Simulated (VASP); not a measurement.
MgS: electric field gradients with LDA

The system is MgS.

```
Mg S
1.0
     0.00000    2.60165    2.65368
     2.60165    0.00000    2.65368
     2.60165    2.60165    0.00000
Mg S
1 1
Direct
  0.00000 0.00000 0.00000
  0.50000 0.50000 0.50000
```

This cell differs from its parent crystal: zz strain of +2 %.

- Program: VASP 6.6.1
- Task: electric field gradients
- Functional: LDA
- Potentials or basis: VASP PAW LDA potentials, release 64 (Mg, S)
- Cutoff: 520 eV
- k mesh: 8 × 8 × 8
- Occupations: fermi-dirac, width 0.01 eV
- Spin: no spin polarisation
- Dipole correction: no
- Further INCAR settings: ALGO = Normal; EDIFF = 1e-08; NBANDS = 11

* Pressure: -5.1 GPa
* Band gap on the k mesh: 2.43 eV (least direct gap 3.28 eV)
* Largest electric field gradient by atom: Mg +3.2; S +1.2 V/Å²

Stress tensor (GPa, compression positive):
```
-4.55  0.00  0.00
 0.00 -4.55  0.00
 0.00  0.00 -6.16
```

Levels at points of the mesh, in eV from the valence-band top:
```
           k point  band 1  band 2  band 3  band 4  band 5  band 6  band 7  band 8  band 9
(0.00, 0.00, 0.00)  -12.59   -0.09   -0.09    0.00    3.28    7.66    7.86    7.86   10.05
(0.50, 0.00, 0.00)  -11.30   -4.86   -0.66   -0.60    4.29    6.57    6.77    9.58   11.78
(0.50, 0.50, 0.00)  -10.99   -4.22   -1.66   -1.66    2.53    4.30   11.40   12.61   12.92
(0.50, 0.00, 0.50)  -10.91   -4.20   -1.83   -1.66    2.43    4.23   11.61   12.52   12.65
```

Electric field gradients, principal values (V/Å²):
| atom | least | middle | greatest (by size) |
| --- | --- | --- | --- |
| 1 Mg | -1.597 | -1.597 | 3.195 |
| 2 S | -0.621 | -0.622 | 1.244 |

Wall time 26 s on 1 thread of Intel Xeon 8481C, on a shared host, peak memory 0.15 GiB.

Caveat: the cell differs from its parent crystal (zz strain of +2 %); the cell stands under tension; without QUAD_EFG the Cq values of the log hold for a quadrupole moment of 1 mb, not for the nuclei. A k mesh can miss the band edges.
